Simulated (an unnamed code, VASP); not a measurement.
## One calculation of HfO2, two programs

File POSCAR:

```
HfO2
1.0
   -0.0505836464      2.4785986728      2.4785986728
    2.4785986728     -0.0505836464      2.4785986728
    2.4785986728      2.4785986728     -0.0505836464
Hf O
1 2
Direct
    0.0000000000      0.0000000000      0.0000000000
    0.2518285308      0.2518285308      0.2518285308
    0.7481714692      0.7481714692      0.7481714692
```

File INCAR.step1:

```
SYSTEM = HfO2
PREC = Accurate
ENCUT = 520
EDIFF = 1E-5
ISMEAR = 0
SIGMA = 0.01
LREAL = .FALSE.
LASPH = .TRUE.
NELM = 100
ALGO = Normal
ISIF = 2
LWAVE = .TRUE.
NBANDS = 18
GGA = PE
KPAR = 4
```

The input INCAR.step2:

```
SYSTEM = HfO2
PREC = Accurate
ENCUT = 520
EDIFF = 1E-6
ISMEAR = 0
SIGMA = 0.01
LREAL = .FALSE.
LASPH = .TRUE.
NELM = 100
ALGO = Normal
ISIF = 2
LWAVE = .FALSE.
LCHARG = .TRUE.
GGA = PE
LHFCALC = .TRUE.
HFSCREEN = 0.2079
PRECFOCK = Normal
LVHAR = .TRUE.
NBANDS = 18
ISTART = 1
KPAR = 4
```

File KPOINTS:

```
regular mesh
0
G
  6 6 6
  0 0 0
```

Input for the unnamed code:

```yaml
crystal:
  lattice:
    - [-0.0505836464, 2.4785986728, 2.4785986728]
    - [2.4785986728, -0.0505836464, 2.4785986728]
    - [2.4785986728, 2.4785986728, -0.0505836464]
  atoms:
    - { symbol: Hf, position: [0.0, 0.0, 0.0] }
    - { symbol: O, position: [0.2518285308, 0.2518285308, 0.2518285308] }
    - { symbol: O, position: [0.7481714692, 0.7481714692, 0.7481714692] }
kpoints:
  mp_grid: { grid: [6, 6, 6] }
  band_path:
    path:
      - [0.0, 0.0, 0.0]
      - [0.5, 0.0, 0.5]
      - [0.625, 0.25, 0.625]
      - [0.375, 0.375, 0.75]
      - [0.5, 0.5, 0.5]
      - [0.5, 0.25, 0.75]
      - [0.0, 0.5, 0.5]
    npoints: 1
hamiltonian:
  xc: hse06
scf:
  occupations: { method: fixed }
  n_extra_bands: 4
output:
  forces: true
  stress: true
  eigenvalues: true
```

Change from the starting cell: shear_111 strain -3.0%.

Alike in both runs: task single point; functional HSE06; k mesh 6 × 6 × 6; no spin polarisation.

```csv
,VASP,unnamed code
version,VASP 6.6.1,unnamed code
potentials or method,"VASP PAW PBE potentials, release 64 (Hf_pv, O)","plane waves, PAW"
plane-wave cutoff (eV),520,420
occupations,"gaussian, width 0.01 eV",fixed
valence electrons in the cell,22,38
```

|  | VASP | unnamed code | unnamed code less VASP |
| --- | --- | --- | --- |
| gap on the k mesh at the Fermi level (eV) | 5.46 | 5.50 | +0.038 |
| pressure (GPa) | 3.2 | 8.4 | +5.29 |
| traceless stress, the component that is largest in VASP (GPa) | 1.63 | 1.70 | +0.074 |
| rms of the force components (eV/Å) | 0.014 | 0.004 | -0.0106 |

Atom by atom the forces differ by 0.011 eV/Å (rms over components). One of these differences is far larger than is usual between the two programs; its cause wasn't traced. VASP's potentials hold 22 valence electrons a cell and the unnamed code's 38, so a difference there can come from the potentials and not from the codes. The unnamed code's warnings: stress exchange threshold loose, stress scf threshold loose.

Spin-orbit coupling is off throughout.

Run times:

- unnamed code: 50 s of wall time on 4 threads of an Intel Xeon at 2.7 GHz, started by `dft run input.yaml --threads 4 --pin off --max-ram 4608MiB --backend cpu --events-out ev --progress --plain --runs-dir out`.

Each time is that of a single run on a shared host, so it is rough. A time includes anything else that the run computed. The unnamed code was a development build.
